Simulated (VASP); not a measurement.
Se:

```xyz
3
Lattice="4.3662 0.0000 0.0000 -2.1831 3.7812 0.0000 0.0000 0.0000 4.9536" Properties=species:S:1:pos:R:3 pbc="T T T"
Se    0.9841    0.0000    1.6512
Se   -0.4921    0.8523    3.3024
Se    1.6910    2.9289    0.0000
```

| Item | Value |
| --- | --- |
| Program | VASP 6.6.1 |
| Task | relaxation of cell and atoms |
| Functional | PBE |
| Dispersion | D4 |
| Potentials or basis | VASP PAW PBE potentials, release 64 (Se) |
| Cutoff | 500 eV |
| k mesh | 6 × 6 × 4 |
| Occupations | fermi-dirac, width 0.02 eV |
| Spin | no spin polarisation |

At the start: pressure 0.7 GPa; volume 27.26 Å³/atom.

**Question.** Where does the relaxation end?

**Answer.** Over 13 steps the energy falls by 27.2 meV/atom and the volume is 24.45 Å³/atom (-10.3 %); space group P3_121 (No. 152, to 0.1 Å) before and after.

Step by step:
```
step  energy change (eV)  largest force (eV/Å)  pressure (GPa)  volume (Å³)
   1              0.0000                0.4529            0.75        81.78
   2             -0.0130                0.0738           -1.79        83.29
   3             -0.0160                0.0761           -1.06        82.82
   4             -0.0319                0.0779           -0.92        81.31
   5             -0.0679                0.1033           -0.18        76.83
   6             -0.0416                0.1974            3.33        68.13
   7             -0.0765                0.1628            0.72        74.08
   8             -0.0769                0.1699            1.01        73.20
   9             -0.0812                0.0293           -0.09        72.94
  10             -0.0816                0.0101            0.13        72.99
  11             -0.0816                0.0071            0.12        72.99
  12             -0.0817                0.0036            0.06        73.15
  13             -0.0817                0.0005           -0.02        73.34
```

Final structure:
```xyz
3
Lattice="4.0615 0.0000 0.0000 -2.0307 3.5173 0.0000 0.0000 0.0000 5.1341" Properties=species:S:1:pos:R:3 pbc="T T T"
Se    1.0070    0.0000    1.7114
Se   -0.5035    0.8721    3.4228
Se    1.5272    2.6452    0.0000
```

Run time: the PBE+D4 cell relaxation behind this (3 atoms in its input) took 2.9 min of wall time on one MPI rank of Intel Xeon 8481C. Command: `mpirun -np 1 vasp_std > vasp.out`. The host was shared with other jobs, which can slow a run.
